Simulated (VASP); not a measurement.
# Si in VASP: a series of runs, part 2 of 2

VASP 6.6.1. The steps go on from the part before.

**5. Single point, PBE**

The input, INCAR:

```
SYSTEM = Si
PREC     = Accurate       ! precision mode
ENCUT    = 520            ! plane-wave cutoff, eV
EDIFF    = 1E-7           ! SCF threshold, eV
ISMEAR   = 0              ! smearing method
SIGMA    = 0.1            ! smearing width, eV
LREAL    = .False.        ! projectors in reciprocal space
LASPH    = .True.         ! aspherical terms in the spheres
NELM     = 80             ! most SCF steps
ALGO     = Normal         ! electronic algorithm
ISIF     = 2              ! what is computed and relaxed
LWAVE    = .False.        ! write WAVECAR
LCHARG   = .False.        ! write CHGCAR
LDIPOL   = .True.       
IDIPOL   = 3            
DIPOL    = 0.5 0.5 0.500
GGA      = PE             ! functional
NBANDS   = 11             ! bands
```

The input, KPOINTS:

```
Automatic mesh
0
Gamma
  15 15 1
  0 0 0
```

The input, POSCAR:

```
Si
1.0
    3.9990000000      0.0000000000      0.0000000000
   -1.9995000000      3.4632355897      0.0000000000
    0.0000000000      0.0000000000     28.0000000000
Si
2
Direct
    0.3333333333      0.6666666667      0.5025535714
    0.6666666667      0.3333333333      0.4974464286
```

Potentials or basis: VASP PAW PBE potentials, release 64 (Si).

Launch:

```sh
> cat potpaw_PBE.64/Si/POTCAR > POTCAR
> mpirun -np 1 vasp_std > vasp.out
```

OUTCAR:

```text
SYSTEM = Si
   PREC = Accurate
   ENCUT = 520
   EDIFF = 1E-7
   ISMEAR = 0
   LREAL = .False.
   LASPH = .True.
   NELM = 80
   ISIF = 2
   GGA = PE

 ion  position               nearest neighbor table
   1  0.333  0.667  0.503-   2 2.31   2 2.31   2 2.31
   2  0.667  0.333  0.497-   1 2.31   1 2.31   1 2.31

  LATTYP: Found a hexagonal cell.
 ALAT       =     3.9990000000
 C/A-ratio  =     7.0017504376

  Lattice vectors:

 A1 = (   3.9990000000,   0.0000000000,   0.0000000000)
 A2 = (  -1.9995000000,   3.4632355897,   0.0000000000)
 A3 = (   0.0000000000,   0.0000000000,  28.0000000000)

Analysis of symmetry for initial positions (statically):
=====================================================================
 Subroutine PRICEL returns:
 Original cell was already a primitive cell.

 Routine SETGRP: Setting up the symmetry group for a
 hexagonal supercell.

 Subroutine GETGRP returns: Found 12 space group operations
 (whereof 12 operations were pure point group operations)
 out of a pool of 24 trial point group operations.

The static configuration has the point symmetry D_3d.

Analysis of symmetry for dynamics (positions and initial velocities):
=====================================================================
 Subroutine PRICEL returns:
 Original cell was already a primitive cell.

 Routine SETGRP: Setting up the symmetry group for a
 hexagonal supercell.

 Subroutine GETGRP returns: Found 12 space group operations
 (whereof 12 operations were pure point group operations)
 out of a pool of 24 trial point group operations.

The dynamic configuration has the point symmetry D_3d.

 Subroutine INISYM returns: Found 12 space group operations
 (whereof 12 operations are pure point group operations),
 and found     1 'primitive' translations

----------------------------------------------------------------------------------------

                                     Primitive cell

  volume of cell :     387.7854

  direct lattice vectors                    reciprocal lattice vectors
     3.999000000  0.000000000  0.000000000     0.250062516  0.144373661  0.000000000
    -1.999500000  3.463235590  0.000000000     0.000000000  0.288747321  0.000000000
     0.000000000  0.000000000 28.000000000     0.000000000  0.000000000  0.035714286

  length of vectors
     3.999000000  3.999000000 28.000000000     0.288747321  0.288747321  0.035714286

  position of ions in fractional coordinates (direct lattice)
     0.333333333  0.666666667  0.502553571
     0.666666667  0.333333333  0.497446429

  ion indices of the primitive-cell ions
   primitive index   ion index
                 1           1
                 2           2

----------------------------------------------------------------------------------------

 KPOINTS: Automatic mesh

Automatic generation of k-mesh.
 Grid dimensions read from file:
 generate k-points for:   15   15    1

 Generating k-lattice:

  Cartesian coordinates                     Fractional coordinates (reciprocal lattice)
     0.016670834  0.009624911  0.000000000     0.066666667  0.000000000  0.000000000
     0.000000000  0.019249821  0.000000000     0.000000000  0.066666667  0.000000000
     0.000000000  0.000000000  0.035714286     0.000000000  0.000000000  1.000000000

  Length of vectors
[... 42 lines left out ...]
   ions per type =               2
   NGX,Y,Z   is equivalent  to a cutoff of  12.47, 12.47, 12.47 a.u.
   NGXF,Y,Z  is equivalent  to a cutoff of  24.94, 24.94, 24.94 a.u.
 SYSTEM =  Si
   PREC   = accura    normal or accurate (medium, high low for compatibility)
   ISTART =      0    job   : 0-new  1-cont  2-samecut
   ICHARG =      2    charge: 1-file 2-atom 10-const
   ISPIN  =      1    spin polarized calculation?
   LNONCOLLINEAR =      F non collinear calculations
   LSORBIT =      F    spin-orbit coupling
   LASPH  =      T    aspherical Exc in radial PAW
   ENCUT  =  520.0 eV  38.22 Ry    6.18 a.u.   7.44  7.44 52.06*2*pi/ulx,y,z
   NELM   =     80;   NELMIN=  2; NELMDL= -5     # of ELM steps
   EDIFF  = 0.1E-06   stopping-criterion for ELM
   LREAL  =      F    real-space projection
   EDIFFG = 0.1E-05   stopping-criterion for IOM
   NSW    =      0    number of steps for IOM
   IBRION =     -1    ionic relax: 0-MD 1-quasi-New 2-CG
   NFREE  =      0    steps in history (QN), initial steepest desc. (CG)
   ISIF   =      2    stress and relaxation
   ISYM   =      2    0-nonsym 1-usesym 2-fastsym
   POTIM  = 0.5000    time-step for ionic-motion
   TEBEG  =    0.0;   TEEND  =   0.0 temperature during run
   PSTRESS=    0.0 pullay stress
   NELECT =       8.0000    total number of electrons
   NUPDOWN=      -1.0000    fix difference up-down
   EMIN   =  10.00;   EMAX   =-10.00  energy-range for DOS
   EFERMI =   0.00;   METHOD = LEGACY
   ISMEAR =     0;   SIGMA  =   0.10  broadening in eV -4-tet -1-fermi 0-gaus
   EFERMI_NEDOS =   21; number of points for ismear=-14 and -15
   IALGO  =     38    algorithm
   IMIX   =      4    mixing-type and parameters
     AMIX     =   0.40;   BMIX     =  1.00
     AMIX_MAG =   1.60;   BMIX_MAG =  1.00
  volume/ion in A,a.u.               =     193.89      1308.45
  Fermi-wavevector in a.u.,A,eV,Ry     =   0.448994  0.848477  2.742881  0.201596
  Thomas-Fermi vector in A             =   1.428810
   LORBIT       =      0    0 simple, 1 ext, 2 COOP (PROOUT), +10 PAW based schemes
   GGA     = PE    functional components
   LHFCALC =     F    Hartree Fock is set to
   AEXX    =    0.0000 exact exchange contribution
   IVDW    =     0    specifies the selected vdW correction
   LEPSILON=     F    determine dielectric tensor
   LRPA    =     F    only Hartree local field effects (RPA)
 non-spin polarized calculation
 Gauss-broadening in eV      SIGMA  =   0.10
  energy-cutoff  :      520.00
  volume of cell :      387.79
 maximum number of plane-waves:     10515
 NGX is ok and might be reduce to    30
   NGX = 15   NGY = 15   NGZ =105

 number of electron       8.0000000 magnetization

 dipolmoment           0.000000      0.000000     -0.000000 electrons x Angstroem

 Free energy of the ion-electron system (eV)
  ---------------------------------------------------
  ext. energy  EPLUGINS =         0.00000000
  ---------------------------------------------------
  free energy    TOTEN  =        -9.47783876 eV

  energy without entropy =       -9.47683576  energy(sigma->0) =       -9.47733726

 E-fermi :  -3.4849     XC(G=0):  -1.5007

 val. band max:       -3.4848993974   @ k =   0.3333   0.3333   0.0000
 cond. band min:      -3.4848993943   @ k =   0.3333   0.3333   0.0000
 fundamental gap:      0.0000000031
 Fermi energy:        -3.4848993959

 k-point     1 :       0.0000    0.0000    0.0000
  band No.  band energies     occupation
      1     -14.5352      2.00000
      2      -6.3821      2.00000
      3      -5.3007      2.00000
      4      -5.3007      2.00000
      5      -2.8487      0.00000
      6      -0.9998      0.00000
      7      -0.9998      0.00000
      8      -0.3624      0.00000
      9       0.8867      0.00000
     10       1.1748      0.00000
     11       1.6135      0.00000
[... 309 lines left out ...]
 k-point    24 :       0.4000    0.2000    0.0000
  band No.  band energies     occupation
      1     -12.1639      2.00000
      2     -11.0074      2.00000
      3      -7.6668      2.00000
      4      -4.0756      2.00000
      5      -2.9581      0.00000
      6      -0.7843      0.00000
      7       1.1628      0.00000
      8       2.4025      0.00000
      9       2.6797      0.00000
     10       3.6533      0.00000
     11       3.9272      0.00000

 [... further k-points ...]

------------------------ aborting loop because EDIFF is reached ----------------------------------------

 vacuum level on the upper side and lower side of the slab       (xc-potential included)        -0.013        -0.013

  FORCE on cell =-STRESS in cart. coord.  units (eV):
  Direction    XX          YY          ZZ          XY          YZ          ZX
  --------------------------------------------------------------------------------------
  -------------------------------------------------------------------------------------
  Total       -2.2510342     -2.2510342      0.0051885      0.0000000     -0.0000000      0.0000000
  in kB       -9.3003911     -9.3003911      0.0214368      0.0000000     -0.0000000      0.0000000
  external PRESSURE =      -6.1931151 kB  Pullay stress =       0.0000000 kB

 VOLUME and BASIS-vectors are now :
 -----------------------------------------------------------------------------
  energy-cutoff  :      520.00
  volume of cell :      387.79
      direct lattice vectors                 reciprocal lattice vectors
     3.999000000  0.000000000  0.000000000     0.250062516  0.144373661  0.000000000
    -1.999500000  3.463235590  0.000000000     0.000000000  0.288747321  0.000000000
     0.000000000  0.000000000 28.000000000     0.000000000  0.000000000  0.035714286

 POSITION                                       TOTAL-FORCE (eV/Angst)
 -----------------------------------------------------------------------------------
     -0.00000      2.30882     14.07150         0.000000     -0.000000      0.061302
      1.99950      1.15441     13.92850        -0.000000      0.000000     -0.061302
 -----------------------------------------------------------------------------------
    total drift:                               -0.000000      0.000000      0.000000

  FREE ENERGIE OF THE ION-ELECTRON SYSTEM (eV)
  ---------------------------------------------------
  free  energy   TOTEN  =        -9.4778387622 eV

  energy  without entropy=       -9.4768357584  energy(sigma->0) =       -9.47733726

 vacuum level on the upper side and lower side of the slab         1.128         1.128
```

Wall time 1.8 min (1 thread of Intel Xeon Platinum 8559C (Emerald Rapids), shared host); peak memory 0.47 GiB.

What came out:

```yaml
Free_energy: -9.4778 eV
Largest_force: 0.061 eV/Å
Band_gap_on_the_k_mesh: zero (filled and empty bands touch)
```

Forces on the atoms (eV/Å):
```
Si   0.000  0.000  0.061
Si   0.000  0.000 -0.061
```

Levels at points of the mesh, in eV from the Fermi level:
| k point | band 2 | band 3 | band 4 | band 5 | band 6 | band 7 |
| --- | --- | --- | --- | --- | --- | --- |
| (0.00, 0.00, 0.00) | -2.90 | -1.82 | -1.82 | 0.64 | 2.49 | 2.49 |

**6. Single point, PBE**

The input, INCAR:

```
SYSTEM = Si
ALGO = Normal
DIPOL = 0.5 0.5 0.500
EDIFF = 1E-7
ENCUT = 520
GGA = PE
IDIPOL = 3
ISIF = 2
ISMEAR = 0
LASPH = .True.
LCHARG = .False.
LDIPOL = .True.
LREAL = .False.
LWAVE = .False.
NBANDS = 11
NELM = 100
PREC = Accurate
SIGMA = 0.1
```

The input, KPOINTS:

```
k-points
0
Gamma
  15 15 1
  0 0 0
```

The input, POSCAR:

```
Si
1.0
    3.9990000000      0.0000000000      0.0000000000
   -1.9995000000      3.4632355897      0.0000000000
    0.0000000000      0.0000000000     28.0000000000
Si
2
Direct
    0.3333333333      0.6666666667      0.5076607143
    0.6666666667      0.3333333333      0.4923392857
```

Potentials or basis: VASP PAW PBE potentials, release 64 (Si).

Launch:

```sh
> cat potpaw_PBE.64/Si/POTCAR > POTCAR
> mpirun -np 1 vasp_std > vasp.out
```

It took 1.8 min on 1 thread of Intel Xeon Platinum 8559C (Emerald Rapids), shared host; peak memory 0.46 GiB.

Results (log left out):

```
Free energy            : -9.4838 eV
Largest force          : 0.114 eV/Å
Band gap on the k mesh : zero (filled and empty bands touch)
```

Forces on the atoms (eV/Å):
```
Si   0.000  0.000 -0.114
Si   0.000  0.000  0.114
```

Levels at points of the mesh, in eV from the Fermi level:
```tsv
k point	band 1	band 2	band 3	band 4	band 5	band 6	band 7	band 8
(0.00, 0.00, 0.00)	-10.74	-2.94	-1.40	-1.40	0.95	2.70	2.78	2.78
```

**7. Overview**

| cell | gap on the mesh (eV) | largest force (eV/Å) |
| --- | --- | --- |
| as given, atomic positions A | none | 0.04 |
| as given, atomic positions B | none | 0.45 |
| as given, atomic positions C | none | 1.65 |
| as given, atomic positions D | none | 0.06 |
| as given, atomic positions E | none | 0.11 |

Alike in all rows: task single point; level PBE; potentials or basis VASP PAW PBE potentials, release 64 (Si); no spin polarisation; k mesh 15 × 15 × 1; cutoff (eV) 520; smearing gaussian 0.1 eV.

Total energies depend on the potentials used, so only differences within one code and one set of settings carry meaning.
